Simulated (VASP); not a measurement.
MgS: elastic constants with revPBE+D3(BJ)

MgS:

```
S Mg
1.0
     0.00000    2.60165    2.60165
     2.60165    0.00000    2.60165
     2.60165    2.60165    0.00000
S Mg
1 1
Direct
  0.50000 0.50000 0.50000
  0.00000 0.00000 0.00000
```

| Item | Value |
| --- | --- |
| Program | VASP 6.6.1 |
| Task | elastic constants |
| Functional | revPBE |
| Dispersion | D3(BJ) |
| Potentials or basis | VASP PAW PBE potentials, release 64 (S, Mg) |
| Cutoff | 600 eV |
| k mesh | 6 × 6 × 6 |
| Occupations | gaussian, width 0.01 eV |
| Spin | no spin polarisation |
| Dipole correction | no |
| Ions in elastic constants | relaxed |
| Further INCAR settings | ALGO = Normal; EDIFF = 1e-08; NBANDS = 11; IBRION = 6; POTIM = 0.015; NSW = 1; ISIF = 3 |

The elastic constants C11, C12, C44 are 142, 32, 55 GPa, the voigt bulk modulus is 69 GPa and the highest phonon frequency at Γ, LO-TO splitting left out is 238 cm⁻¹. The dispersion energy per atom is -0.697 eV.

Phonon frequencies in cm⁻¹ (negative: imaginary):
| q point | frequencies |
| --- | --- |
| (0.000, 0.000, 0.000) | 0 0 0 238 238 238 |

Elastic tensor in Voigt notation (GPa, in the Cartesian axes of the cell as first typed):
```
142  32  32   0   0   0
 32 142  32   0   0   0
 32  32 142   0   0   0
  0   0   0  55   0   0
  0   0   0   0  55   0
  0   0   0   0   0  55
```

Clamped-ion elastic tensor (GPa):
```
142  32  32   0   0   0
 32 142  32   0   0   0
 32  32 142   0   0   0
  0   0   0  55   0   0
  0   0   0   0  55   0
  0   0   0   0   0  55
```

Wall time 8.8 min on 1 thread of AMD EPYC 7R13, on a shared host, peak memory 0.19 GiB.

On the elastic constants: the cell is under a tension of 4.0 GPa (a pressure of −4.0 GPa), the mean of the first three numbers on the first "in kB" line of OUTCAR. By convention, VASP's IBRION = 6 tables give the curvature of the energy in logarithmic strain, while the moduli and stability follow from the slopes of stress against strain. In a stressed cell the two differ by the pressure in the nine constants of the upper-left block (C11, C12, …, C33). So 4.0 GPa was taken from those nine, and the others, such as C44, are unchanged. That makes C11 142 GPa in place of 146, and the Voigt bulk modulus 69 GPa in place of 73.

Caveat: the cell is under stress, which shifts elastic constants; the PAW data sets were made with another functional, which shifts forces and pressure a little.
